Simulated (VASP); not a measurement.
# KSn4S8 in VASP: single point with PBE+D3(BJ)

Aim: the single point of KSn4S8 with PBE+D3(BJ).

Everything below comes from runs of VASP 6.6.1. Logs are shortened: lines on timing, memory, paths and dates and some standing lists are left out, and cuts for length are marked.

### Step 1. The cell of the first run

The cell holds a slab with vacuum, 13 atoms: a = 7.400 Å, b = 7.400 Å, c = 15.900 Å, α = 90.00°, β = 90.00°, γ = 120.00°.

### Step 2. Single point, PBE+D3(BJ), collinear spin, ferromagnetic start

The input, INCAR:

```
  PREC = Accurate
  ENCUT = 520
  EDIFF = 1E-6
  ISMEAR = -1
  SIGMA = 0.05
  LREAL = False
  LASPH = True
  NELM = 150
  ALGO = Normal
  ISIF = 2
  LWAVE = False
  LCHARG = False
  ISPIN = 2
  MAGMOM = 0 0 0 0 0 0 0 0 0 0 0 0 1
  LORBIT = 11
  GGA = PE
  IVDW = 12
  NBANDS = 72
```

The input, KPOINTS:

```
Automatic mesh
0
Gamma
  2 2 1
```

The input, POSCAR:

```
KSn4S8
1.0
    7.4000000000      0.0000000000      0.0000000000
   -3.7000000000      6.4085880000      0.0000000000
    0.0000000000      0.0000000000     15.9000000000
Sn S K
4 8 1
Direct
    0.0001166100     -0.0006547356      0.1547233601
   -0.0017877271      0.4982010629      0.1516427701
    0.4976231602     -0.0007006903      0.1545404727
    0.4976477829      0.4969453363      0.1543371003
    0.3317156731      0.1651712271      0.2500601947
    0.1666570917      0.3289907551      0.0616506706
    0.3319966430      0.6654811503      0.2492595577
    0.1669651133      0.8362404162      0.0617878609
    0.8312640414      0.1637213700      0.2494805371
    0.6608312682      0.3293932589      0.0615524271
    0.8318177565      0.6659529894      0.2493422796
    0.6657302559      0.8324224262      0.0633809770
    0.6634472309      0.8296840334      0.3866696921
```

Potentials or basis: VASP PAW PBE potentials, release 64 (Sn_d, S, K_sv).

On the command line:

```
> cat potpaw_PBE.64/Sn_d/POTCAR potpaw_PBE.64/S/POTCAR potpaw_PBE.64/K_sv/POTCAR > POTCAR
> mpirun -np 1 vasp_std > vasp.out
```

OUTCAR:

```text
PREC = Accurate
   ENCUT = 520
   EDIFF = 1E-6
   ISMEAR = -1
   LREAL = False
   LASPH = True
   NELM = 150
   ISIF = 2
   ISPIN = 2
   LORBIT = 11
   GGA = PE
   IVDW = 12
 IVDW          = 12

 ion  position               nearest neighbor table
   1  0.000  0.999  0.155-   6 2.58   8 2.58  12 2.59   5 2.61  11 2.61   9 2.61   3 3.68   4 3.68
                             2 3.70   2 3.70   4 3.72   3 3.72
   2  0.998  0.498  0.152-  10 2.59   6 2.59   8 2.60   7 2.64  11 2.65   9 2.65   3 3.70   1 3.70
                             4 3.70   4 3.70   1 3.70   3 3.70
   3  0.498  0.999  0.155-  10 2.58   8 2.58  12 2.59   5 2.61   7 2.62   9 2.62   1 3.68   4 3.68
                             2 3.70   2 3.70   4 3.72   1 3.72
   4  0.498  0.497  0.154-  10 2.58   6 2.58  12 2.59   5 2.61   7 2.62  11 2.62   1 3.68   3 3.68
                             2 3.70   2 3.70   3 3.72   1 3.72
   5  0.332  0.165  0.250-   1 2.61   3 2.61   4 2.61
   6  0.167  0.329  0.062-   1 2.58   4 2.58   2 2.59
   7  0.332  0.665  0.249-   3 2.62   4 2.62   2 2.64  13 3.05
   8  0.167  0.836  0.062-   1 2.58   3 2.58   2 2.60
   9  0.831  0.164  0.249-   1 2.61   3 2.62   2 2.65  13 3.06
  10  0.661  0.329  0.062-   3 2.58   4 2.58   2 2.59
  11  0.832  0.666  0.249-   1 2.61   4 2.62   2 2.65  13 3.05
  12  0.666  0.832  0.063-   1 2.59   3 2.59   4 2.59
  13  0.663  0.830  0.387-   7 3.05  11 3.05   9 3.06

  LATTYP: Found a hexagonal cell.
 ALAT       =     7.4000000000
 C/A-ratio  =     2.1486486486

  Lattice vectors:

 A1 = (   7.4000000000,   0.0000000000,   0.0000000000)
 A2 = (  -3.7000000000,   6.4085880000,   0.0000000000)
 A3 = (   0.0000000000,   0.0000000000,  15.9000000000)

Analysis of symmetry for initial positions (statically):
=====================================================================
 Subroutine PRICEL returns:
 Original cell was already a primitive cell.

 Routine SETGRP: Setting up the symmetry group for a
 hexagonal supercell.

 Subroutine GETGRP returns: Found  1 space group operations
 (whereof  1 operations were pure point group operations)
 out of a pool of 24 trial point group operations.

The static configuration has the point symmetry C_1 .

Analysis of symmetry for dynamics (positions and initial velocities):
=====================================================================
 Subroutine PRICEL returns:
 Original cell was already a primitive cell.

 Routine SETGRP: Setting up the symmetry group for a
 hexagonal supercell.

 Subroutine GETGRP returns: Found  1 space group operations
 (whereof  1 operations were pure point group operations)
 out of a pool of 24 trial point group operations.

The dynamic configuration has the point symmetry C_1 .

Analysis of structural, dynamic, and magnetic symmetry:
=====================================================================
 Subroutine PRICEL returns:
 Original cell was already a primitive cell.

 Routine SETGRP: Setting up the symmetry group for a
 hexagonal supercell.

 Subroutine GETGRP returns: Found  1 space group operations
 (whereof  1 operations were pure point group operations)
 out of a pool of 24 trial point group operations.

The overall configuration has the point symmetry C_1 .

 Subroutine INISYM returns: Found  1 space group operations
 (whereof  1 operations are pure point group operations),
 and found     1 'primitive' translations

----------------------------------------------------------------------------------------

                                     Primitive cell

  volume of cell :     754.0345

  direct lattice vectors                    reciprocal lattice vectors
     7.400000000  0.000000000  0.000000000     0.135135135  0.078020307  0.000000000
    -3.700000000  6.408588000  0.000000000     0.000000000  0.156040613  0.000000000
     0.000000000  0.000000000 15.900000000     0.000000000  0.000000000  0.062893082

  length of vectors
     7.400000000  7.400000010 15.900000000     0.156040613  0.156040613  0.062893082

  position of ions in fractional coordinates (direct lattice)
     0.000116610  0.999345264  0.154723360
     0.998212273  0.498201063  0.151642770
     0.497623160  0.999299310  0.154540473
     0.497647783  0.496945336  0.154337100
     0.331715673  0.165171227  0.250060195
     0.166657092  0.328990755  0.061650671
[... 79 lines left out ...]
   NFREE  =      0    steps in history (QN), initial steepest desc. (CG)
   ISIF   =      2    stress and relaxation
   ISYM   =      2    0-nonsym 1-usesym 2-fastsym
   POTIM  = 0.5000    time-step for ionic-motion
   TEBEG  =    0.0;   TEEND  =   0.0 temperature during run
   PSTRESS=    0.0 pullay stress
   NELECT =     113.0000    total number of electrons
   NUPDOWN=      -1.0000    fix difference up-down
   EMIN   =  10.00;   EMAX   =-10.00  energy-range for DOS
   EFERMI =   0.00;   METHOD = LEGACY
   ISMEAR =    -1;   SIGMA  =   0.05  broadening in eV -4-tet -1-fermi 0-gaus
   EFERMI_NEDOS =   21; number of points for ismear=-14 and -15
   IALGO  =     38    algorithm
   IMIX   =      4    mixing-type and parameters
     AMIX     =   0.40;   BMIX     =  1.00
     AMIX_MAG =   1.60;   BMIX_MAG =  1.00
  volume/ion in A,a.u.               =      58.00       391.42
  Fermi-wavevector in a.u.,A,eV,Ry     =   0.869569  1.643247 10.288042  0.756150
  Thomas-Fermi vector in A             =   1.988410
   LORBIT       =     11    0 simple, 1 ext, 2 COOP (PROOUT), +10 PAW based schemes
   GGA     = PE    functional components
   LHFCALC =     F    Hartree Fock is set to
   AEXX    =    0.0000 exact exchange contribution
   IVDW    =    12    specifies the selected vdW correction
   LEPSILON=     F    determine dielectric tensor
   LRPA    =     F    only Hartree local field effects (RPA)
 spin polarized calculation
  energy-cutoff  :      520.00
  volume of cell :      754.03
 maximum number of plane-waves:     20346
 NGX is ok and might be reduce to    56
   NGX = 27   NGY = 27   NGZ = 59

 number of electron     113.0000012 magnetization      -0.0002272

 number of electron     113.0000012 magnetization       0.0000525

 Free energy of the ion-electron system (eV)
  ---------------------------------------------------
  ext. energy  EPLUGINS =         0.00000000
  ---------------------------------------------------
  free energy    TOTEN  =       -55.28114573 eV

  energy without entropy =      -55.24477849  energy(sigma->0) =      -55.26296211

 E-fermi :   0.1943     XC(G=0):  -4.4522

 val. band max:        0.1842055662   @ k =   0.0000   0.0000   0.0000
 cond. band min:       0.2015218065   @ k =   0.0000   0.0000   0.0000
 fundamental gap:      0.0173162403
 Fermi energy:         0.1943272782

 spin component 1

 k-point     1 :       0.0000    0.0000    0.0000
  band No.  band energies     occupation
      1     -31.4847      1.00000
      2     -22.0012      1.00000
      3     -21.9951      1.00000
      4     -21.9833      1.00000
      5     -21.9266      1.00000
      6     -21.9183      1.00000
[... 273 lines left out ...]
     67       4.3884      0.00000
     68       4.5475      0.00000
 Fermi energy:         0.1943272782

 spin component 2

 k-point     1 :       0.0000    0.0000    0.0000
  band No.  band energies     occupation
      1     -31.4847      1.00000
      2     -22.0012      1.00000
      3     -21.9951      1.00000
      4     -21.9833      1.00000
      5     -21.9266      1.00000
      6     -21.9183      1.00000
[... 273 lines left out ...]
     67       4.3849      0.00000
     68       4.5471      0.00000
 [bands above 68 left out]

------------------------ aborting loop because EDIFF is reached ----------------------------------------

 Edisp (eV)   -3.00405

 E8    (eV) :    -1.3234

  FORCE on cell =-STRESS in cart. coord.  units (eV):
  Direction    XX          YY          ZZ          XY          YZ          ZX
  --------------------------------------------------------------------------------------
  -------------------------------------------------------------------------------------
  Total       1.52353     1.42254    -0.47010     0.02743     0.00788    -0.00062
  in kB       3.23720     3.02262    -0.99886     0.05829     0.01674    -0.00132
  external pressure =        1.75 kB  Pullay stress =        0.00 kB

 VOLUME and BASIS-vectors are now :
 -----------------------------------------------------------------------------
  energy-cutoff  :      520.00
  volume of cell :      754.03
      direct lattice vectors                 reciprocal lattice vectors
     7.400000000  0.000000000  0.000000000     0.135135135  0.078020307  0.000000000
    -3.700000000  6.408588000  0.000000000     0.000000000  0.156040613  0.000000000
     0.000000000  0.000000000 15.900000000     0.000000000  0.000000000  0.062893082

 POSITION                                       TOTAL-FORCE (eV/Angst)
 -----------------------------------------------------------------------------------
     -3.69671      6.40439      2.46010        -0.013289     -0.013049      0.011312
      5.54343      3.19277      2.41112        -0.000308      0.004304     -0.033176
     -0.01500      6.40410      2.45719         0.013269     -0.014525      0.015852
      1.84390      3.18472      2.45396        -0.001427      0.021201      0.022935
      1.84356      1.05851      3.97596        -0.006048     -0.010677     -0.004525
      0.01600      2.10837      0.98025        -0.004459     -0.003375      0.001654
     -0.00551      4.26479      3.96323        -0.002655     -0.003579     -0.003479
     -1.85855      5.35912      0.98243        -0.001790     -0.000614      0.000760
      5.54558      1.04922      3.96674         0.000187      0.017932     -0.015153
      3.67140      2.11095      0.97868         0.004678     -0.001140      0.000930
      3.69143      4.26782      3.96454         0.008720     -0.006828     -0.010092
      1.84644      5.33465      1.00776         0.002935      0.006351     -0.006766
      1.83968      5.31710      6.14805         0.000187      0.004000      0.019748
 -----------------------------------------------------------------------------------
    total drift:                                0.000087      0.000426     -0.000981

  FREE ENERGIE OF THE ION-ELECTRON SYSTEM (eV)
  ---------------------------------------------------
  free  energy   TOTEN  =       -58.2851908233 eV

  energy  without entropy=      -58.2488235843  energy(sigma->0) =      -58.26700720

 total charge

# of ion       s       p       d       tot
------------------------------------------
    1        1.056   0.989  10.132  12.177
    2        1.113   0.941  10.112  12.166
    3        1.061   0.985  10.130  12.176
    4        1.065   0.982  10.128  12.175
    5        1.355   2.345   0.000   3.700
    6        1.360   2.335   0.000   3.696
    7        1.349   2.369   0.000   3.718
    8        1.360   2.336   0.000   3.696
    9        1.349   2.369   0.000   3.718
   10        1.360   2.335   0.000   3.695
   11        1.349   2.369   0.000   3.718
   12        1.360   2.338   0.000   3.698
   13        1.959   5.572   0.028   7.559
--------------------------------------------------
tot         17.098  28.263  40.531  85.892

 magnetization (x)

# of ion       s       p       d       tot
------------------------------------------
    1        0.000   0.000   0.000   0.000
    2       -0.000  -0.000   0.000   0.000
    3        0.000   0.000   0.000   0.000
    4        0.000   0.000   0.000   0.000
    5       -0.000   0.000   0.000   0.000
    6       -0.000   0.000   0.000   0.000
    7       -0.000   0.000   0.000   0.000
    8       -0.000   0.000   0.000   0.000
    9       -0.000   0.000   0.000   0.000
   10        0.000   0.000   0.000   0.000
   11       -0.000   0.000   0.000   0.000
   12       -0.000   0.000   0.000   0.000
   13       -0.000  -0.000   0.000  -0.000
--------------------------------------------------
tot          0.000   0.000   0.000   0.000
```

Wall time 12 min (1 thread of Intel Xeon 6975P-C (Granite Rapids), shared host); peak memory 1.2 GiB.

Results:

* Free energy: -58.2852 eV
* Largest force: 0.033 eV/Å
* Net moment: 0.00 μB per cell
* Valence electrons inside the program's atomic spheres: Sn 12.18, 12.17; S 3.70, 3.72, 3.69; K 7.56
* Dispersion energy per atom: -0.231 eV

Forces in eV/Å, atoms in the order of the input:
```
Sn  -0.013 -0.013  0.011
Sn   0.000  0.004 -0.033
Sn   0.013 -0.015  0.016
Sn  -0.001  0.021  0.023
S   -0.006 -0.011 -0.005
S   -0.004 -0.003  0.002
S   -0.003 -0.004 -0.003
S   -0.002 -0.001  0.001
S    0.000  0.018 -0.015
S    0.005 -0.001  0.001
S    0.009 -0.007 -0.010
S    0.003  0.006 -0.007
K    0.000  0.004  0.020
```

Caveat: the k points lie up to 0.49 Å⁻¹ apart; spin-orbit coupling is left out, which moves the levels of the heavy elements.
